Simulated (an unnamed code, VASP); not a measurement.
# SiNi: VASP beside the unnamed code

File INCAR:

```
SYSTEM = SiNi
PREC = Accurate
ENCUT = 520
EDIFF = 1E-6
ISMEAR = 0
SIGMA = 0.15
LREAL = .False.
LASPH = .True.
NELM = 60
ALGO = Normal
ISIF = 2
LWAVE = .False.
LCHARG = .True.
GGA = PE
LELF = .True.
LVHAR = .True.
NBANDS = 38
```

Contents of KPOINTS:

```
regular mesh
0
Gamma
  8 12 8
  0 0 0
```

The input POSCAR:

```
SiNi
1.0
    5.1540864102      0.0000000000      0.0000000000
    0.0000000000      3.3923674387      0.0000000000
    0.0000000000      0.0000000000      5.6197139747
Si Ni
4 4
Direct
    0.3212470398      0.7500000000      0.0840781290
    0.1787529602      0.2500000000      0.5840781290
    0.8212470398      0.7500000000      0.4159218710
    0.6787529602      0.2500000000      0.9159218710
    0.0082175838      0.2500000000      0.1884869323
    0.4917824162      0.7500000000      0.6884869323
    0.5082175838      0.2500000000      0.3115130677
    0.9917824162      0.7500000000      0.8115130677
```

Input for the unnamed code:

```yaml
crystal:
  lattice:
    - [5.1540864066, 0.0, 0.0]
    - [0.0, 3.3923674503, 0.0]
    - [0.0, 0.0, 5.619713966]
  atoms:
    - { symbol: Si, position: [0.3212470392, 0.75, 0.084078131] }
    - { symbol: Si, position: [0.1787529608, 0.25, 0.584078131] }
    - { symbol: Si, position: [0.8212470392, 0.75, 0.415921869] }
    - { symbol: Si, position: [0.6787529608, 0.25, 0.915921869] }
    - { symbol: Ni, position: [0.0082175761, 0.25, 0.1884869335] }
    - { symbol: Ni, position: [0.4917824239, 0.75, 0.6884869335] }
    - { symbol: Ni, position: [0.5082175761, 0.25, 0.3115130665] }
    - { symbol: Ni, position: [0.9917824239, 0.75, 0.8115130665] }
basis:
  ecutwfc: 420
kpoints:
  mp_grid: { grid: [8, 12, 8] }
hamiltonian:
  xc: pbe
scf:
  occupations: { method: gaussian, width: 0.15 }
output:
  forces: true
  stress: true
  eigenvalues: true
```

Change from the starting cell: strain +0.0050 x Voigt [0, 1, 0, 0, 0, 0], atoms carried along.

Alike in both runs: task single point; functional PBE; k mesh 8 × 12 × 8; occupations gaussian, width 0.15 eV; no spin polarisation.

```csv
,VASP,unnamed code
version,VASP 6.6.1,unnamed code
potentials or method,"VASP PAW PBE potentials, release 64 (Si, Ni)","scalar-relativistic, plane waves, PAW"
plane-wave cutoff (eV),520,420
valence electrons in the cell,56,88
```

```csv
,VASP,unnamed code,unnamed code less VASP
gap on the k mesh at the Fermi level (eV),none,none,-
pressure (GPa),-0.8,-0.8,0.00
"traceless stress, the component that is largest in VASP (GPa)",-0.50,-0.41,+0.089
rms of the force components (eV/Å),0.019,0.018,-0.0009
```

Atom by atom the forces differ by 0.005 eV/Å (rms over components). A gap of «none» marks a metal or a gap that the smearing closes. With one functional, cell and mesh, what is left measures potentials, basis and numerics. VASP's potentials hold 56 valence electrons a cell and the unnamed code's 88, so a difference there can come from the potentials and not from the codes.

How long it took:

- unnamed code: 60 s of wall time on 2 threads of an AMD EPYC (Zen 3), started by `dft run input.yaml --threads 2 --pin off --max-ram 5120MiB --backend cpu --events-out ev --progress --plain --runs-dir out`.

Each run was timed once on a shared host, so it is rough. A run may also have computed things that aren't shown. The unnamed code was a development build.
